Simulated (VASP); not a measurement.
# Ni (Fm-3m) in VASP: notebook, part 2 of 2

VASP 6.6.1. Earlier steps stand in the parts before.

## (3) Single point, r2SCAN

POSCAR reads:

```
Ni
1.0
    0.0000000000      1.7710500000      1.7710500000
    1.7710500000      0.0000000000      1.7710500000
    1.7710500000      1.7710500000      0.0000000000
Ni
1
Direct
    0.0000000000      0.0000000000      0.0000000000
```

INCAR.step1 reads:

```
PREC     = Accurate       # precision mode
ENCUT    = 520            # plane-wave cutoff, eV
ISMEAR   = -1             # smearing method
SIGMA    = 0.003          # smearing width, eV
LREAL    = False          # projectors in reciprocal space
LASPH    = True           # aspherical terms in the spheres
NELM     = 80             # most SCF steps
NBANDS   = 11             # bands
GGA      = PE             # functional
ALGO     = Normal         # electronic algorithm
EDIFF    = 1E-4           # SCF threshold, eV
LWAVE    = True           # write WAVECAR
LCHARG   = False          # write CHGCAR
```

INCAR.step2 reads:

```
PREC     = Accurate       # precision mode
ENCUT    = 520            # plane-wave cutoff, eV
EDIFF    = 1E-6           # SCF threshold, eV
ISMEAR   = -1             # smearing method
SIGMA    = 0.003          # smearing width, eV
LREAL    = False          # projectors in reciprocal space
LASPH    = True           # aspherical terms in the spheres
NELM     = 80             # most SCF steps
ALGO     = Normal         # electronic algorithm
ISIF     = 2              # what is computed and relaxed
LWAVE    = False          # write WAVECAR
LCHARG   = False          # write CHGCAR
METAGGA  = R2SCAN         # meta-GGA
LMIXTAU  = True         
NBANDS   = 11             # bands
ISTART   = 1
```

KPOINTS reads:

```
Automatic mesh
0
Gamma
  13 13 13
```

Potentials or basis: VASP PAW PBE potentials, release 64 (Ni).

Started as:

```bash
$ cat potpaw_PBE.64/Ni/POTCAR > POTCAR
$ cp INCAR.step1 INCAR
$ mpirun -np 1 vasp_std > vasp.out
$ cp INCAR.step2 INCAR
$ mpirun -np 1 vasp_std > vasp.out
```

OUTCAR:

```text
PREC = Accurate
   ENCUT = 520
   EDIFF = 1E-6
   ISMEAR = -1
   LREAL = False
   LASPH = True
   NELM = 80
   ISIF = 2
   METAGGA = R2SCAN
   ISTART = 1

 ion  position               nearest neighbor table
   1  0.000  0.000  0.000-

  LATTYP: Found a face centered cubic cell.
 ALAT       =     3.5421000000

  Lattice vectors:

 A1 = (   0.0000000000,   1.7710500000,   1.7710500000)
 A2 = (   1.7710500000,   0.0000000000,   1.7710500000)
 A3 = (   1.7710500000,   1.7710500000,   0.0000000000)

Analysis of symmetry for initial positions (statically):
=====================================================================
 Subroutine PRICEL returns:
 Original cell was already a primitive cell.

 Routine SETGRP: Setting up the symmetry group for a
 face centered cubic supercell.

 Subroutine GETGRP returns: Found 48 space group operations
[... 9 lines left out ...]

 Routine SETGRP: Setting up the symmetry group for a
 face centered cubic supercell.

 Subroutine GETGRP returns: Found 48 space group operations
[... 11 lines left out ...]
                                     Primitive cell

  volume of cell :      11.1102

  direct lattice vectors                    reciprocal lattice vectors
     0.000000000  1.771050000  1.771050000    -0.282318399  0.282318399  0.282318399
     1.771050000  0.000000000  1.771050000     0.282318399 -0.282318399  0.282318399
     1.771050000  1.771050000  0.000000000     0.282318399  0.282318399 -0.282318399

  length of vectors
     2.504642930  2.504642930  2.504642930     0.488989810  0.488989810  0.488989810

  position of ions in fractional coordinates (direct lattice)
     0.000000000  0.000000000  0.000000000

  ion indices of the primitive-cell ions
   primitive index   ion index
                 1           1

----------------------------------------------------------------------------------------

 KPOINTS: Automatic mesh

Automatic generation of k-mesh.
 Grid dimensions read from file:
 generate k-points for:   13   13   13

 Generating k-lattice:

  Cartesian coordinates                     Fractional coordinates (reciprocal lattice)
    -0.021716800  0.021716800  0.021716800     0.076923077  0.000000000  0.000000000
     0.021716800 -0.021716800  0.021716800     0.000000000  0.076923077  0.000000000
     0.021716800  0.021716800 -0.021716800     0.000000000  0.000000000  0.076923077

  Length of vectors
     0.037614601  0.037614601  0.037614601

  Shift w.r.t. Gamma in fractional coordinates (k-lattice)
     0.000000000  0.000000000  0.000000000

 Subroutine IBZKPT returns following result:
 ===========================================

 Found     84 irreducible k-points:

 Following reciprocal coordinates:
            Coordinates               Weight
  0.000000  0.000000  0.000000      1.000000
  0.076923  0.000000  0.000000      8.000000
  0.153846  0.000000  0.000000      8.000000
  0.230769  0.000000  0.000000      8.000000
  0.307692  0.000000  0.000000      8.000000
  0.384615  0.000000  0.000000      8.000000
[... 16 lines left out ...]
  0.384615  0.153846  0.000000     24.000000
  0.461538  0.153846  0.000000     24.000000
 [... further k-points ...]
   k-points           NKPTS =     84   k-points in BZ     NKDIM =     84   number of bands    NBANDS=     11
   number of dos      NEDOS =    301   number of ions     NIONS =      1
   total plane-waves  NPLWV =   8000
   dimension x,y,z NGX =    20 NGY =   20 NGZ =   20
   dimension x,y,z NGXF=    40 NGYF=   40 NGZF=   40
   ions per type =               1
   NGX,Y,Z   is equivalent  to a cutoff of  13.28, 13.28, 13.28 a.u.
   NGXF,Y,Z  is equivalent  to a cutoff of  26.55, 26.55, 26.55 a.u.
 SYSTEM =  unknown system
   PREC   = accura    normal or accurate (medium, high low for compatibility)
   ISTART =      1    job   : 0-new  1-cont  2-samecut
   ICHARG =      0    charge: 1-file 2-atom 10-const
   ISPIN  =      1    spin polarized calculation?
   LNONCOLLINEAR =      F non collinear calculations
   LSORBIT =      F    spin-orbit coupling
   LASPH  =      T    aspherical Exc in radial PAW
   ENCUT  =  520.0 eV  38.22 Ry    6.18 a.u.   4.66  4.66  4.66*2*pi/ulx,y,z
   NELM   =     80;   NELMIN=  2; NELMDL=  0     # of ELM steps
   EDIFF  = 0.1E-05   stopping-criterion for ELM
   LREAL  =      F    real-space projection
   EDIFFG = 0.1E-04   stopping-criterion for IOM
   NSW    =      0    number of steps for IOM
   IBRION =     -1    ionic relax: 0-MD 1-quasi-New 2-CG
   NFREE  =      0    steps in history (QN), initial steepest desc. (CG)
   ISIF   =      2    stress and relaxation
   ISYM   =      2    0-nonsym 1-usesym 2-fastsym
   POTIM  = 0.5000    time-step for ionic-motion
   TEBEG  =    0.0;   TEEND  =   0.0 temperature during run
   PSTRESS=    0.0 pullay stress
   NELECT =      10.0000    total number of electrons
   NUPDOWN=      -1.0000    fix difference up-down
   EMIN   =  10.00;   EMAX   =-10.00  energy-range for DOS
   EFERMI =   0.00;   METHOD = LEGACY
   ISMEAR =    -1;   SIGMA  =   0.00  broadening in eV -4-tet -1-fermi 0-gaus
   EFERMI_NEDOS =   21; number of points for ismear=-14 and -15
   IALGO  =     38    algorithm
   IMIX   =      4    mixing-type and parameters
     AMIX     =   0.40;   BMIX     =  1.00
     AMIX_MAG =   1.60;   BMIX_MAG =  1.00
  volume/ion in A,a.u.               =      11.11        74.98
  Fermi-wavevector in a.u.,A,eV,Ry     =   1.580644  2.986984 33.993269  2.498435
  Thomas-Fermi vector in A             =   2.680840
   LORBIT       =      0    0 simple, 1 ext, 2 COOP (PROOUT), +10 PAW based schemes
   METAGGA = R2SCAN    functional components
   LHFCALC =     F    Hartree Fock is set to
   AEXX    =    0.0000 exact exchange contribution
   IVDW    =     0    specifies the selected vdW correction
   LEPSILON=     F    determine dielectric tensor
   LRPA    =     F    only Hartree local field effects (RPA)
 non-spin polarized calculation
  energy-cutoff  :      520.00
  volume of cell :       11.11
 maximum number of plane-waves:       310
   NGX =  9   NGY =  9   NGZ =  9

 number of electron      10.0000009 magnetization

 Free energy of the ion-electron system (eV)
  ---------------------------------------------------
  ext. energy  EPLUGINS =         0.00000000
  ---------------------------------------------------
  free energy    TOTEN  =       -11.79385134 eV

  energy without entropy =      -11.79369558  energy(sigma->0) =      -11.79377346

 E-fermi :   8.6894     XC(G=0): -14.2070

 val. band max:        8.6686941765   @ k =   0.4615   0.1538   0.0000
 cond. band min:       8.6919349783   @ k =  -0.3077   0.3846   0.1538
 fundamental gap:      0.0232408018
 Fermi energy:         8.6894151266

 k-point     1 :       0.0000    0.0000    0.0000
  band No.  band energies     occupation
      1      -0.3242      2.00000
      2       6.8707      2.00000
      3       6.8707      2.00000
      4       6.8707      2.00000
      5       7.8675      2.00000
      6       7.8675      2.00000
      7      33.2444      0.00000
      8      37.4043      0.00000
      9      37.4043      0.00000
     10      37.4044      0.00000
     11      40.0936      0.00000

 k-point     2 :       0.0769    0.0000    0.0000
  band No.  band energies     occupation
      1      -0.0876      2.00000
      2       6.8074      2.00000
      3       6.9216      2.00000
      4       6.9216      2.00000
      5       7.8468      2.00000
      6       7.8468      2.00000
      7      32.3103      0.00000
      8      35.0956      0.00000
      9      36.8176      0.00000
     10      36.8176      0.00000
     11      40.9493      0.00000

 k-point     3 :       0.1538    0.0000    0.0000
  band No.  band energies     occupation
      1       0.6029      2.00000
      2       6.6504      2.00000
      3       7.0282      2.00000
      4       7.0282      2.00000
      5       7.8293      2.00000
      6       7.8294      2.00000
      7      28.7673      0.00000
      8      34.1600      0.00000
      9      35.9226      0.00000
     10      35.9227      0.00000
     11      41.5217      0.00000
[... 267 lines left out ...]
 k-point    23 :       0.3846    0.1538    0.0000
  band No.  band energies     occupation
      1       3.8925      2.00000
      2       6.1024      2.00000
      3       6.7450      2.00000
      4       7.2815      2.00000
      5       8.5395      2.00000
      6       8.8172      0.00000
      7      20.3111      0.00000
      8      29.4799      0.00000
      9      29.8095      0.00000
     10      32.5653      0.00000
     11      42.2193      0.00000

 k-point    24 :       0.4615    0.1538    0.0000
  band No.  band energies     occupation
      1       4.5705      2.00000
      2       6.2561      2.00000
      3       6.7992      2.00000
      4       7.1745      2.00000
      5       8.6687      1.99800
      6       9.9518      0.00000
      7      17.1018      0.00000
      8      28.1994      0.00000
      9      30.0148      0.00000
     10      32.1600      0.00000
     11      42.3637      0.00000

 [... further k-points ...]
[... 5 lines left out ...]
  --------------------------------------------------------------------------------------
  -------------------------------------------------------------------------------------
  Total       -0.8796308     -0.8796308     -0.8796308      0.0000000     -0.0000000     -0.0000000
  in kB     -126.8494407   -126.8494407   -126.8494407      0.0000000     -0.0000000     -0.0000000
  external PRESSURE =    -126.8494407 kB  Pullay stress =       0.0000000 kB

 VOLUME and BASIS-vectors are now :
 -----------------------------------------------------------------------------
  energy-cutoff  :      520.00
  volume of cell :       11.11
      direct lattice vectors                 reciprocal lattice vectors
     0.000000000  1.771050000  1.771050000    -0.282318399  0.282318399  0.282318399
     1.771050000  0.000000000  1.771050000     0.282318399 -0.282318399  0.282318399
     1.771050000  1.771050000  0.000000000     0.282318399  0.282318399 -0.282318399

 POSITION                                       TOTAL-FORCE (eV/Angst)
 -----------------------------------------------------------------------------------
      0.00000      0.00000      0.00000        -0.000000     -0.000000     -0.000000
 -----------------------------------------------------------------------------------
    total drift:                                0.000000      0.000000      0.000000

  FREE ENERGIE OF THE ION-ELECTRON SYSTEM (eV)
  ---------------------------------------------------
  free  energy   TOTEN  =       -11.7938513428 eV

  energy  without entropy=      -11.7936955841  energy(sigma->0) =      -11.79377346
```

It took 22 s on 1 thread of Intel Xeon 6975P-C (Granite Rapids), shared host; peak memory 0.13 GiB.

Results:

```yaml
Free_energy: -11.7939 eV
Pressure: -12.7 GPa
Band_gap_on_the_k_mesh: zero (band 5 reaches 8.84 eV, above the bottom of band 6 at 7.83 eV)
```

Caveat: the PAW data sets were made with another functional, which shifts forces and pressure a little; the run has no spin polarisation. Spin polarisation is off, so any magnetic state and its effect on volume and gap are missing.
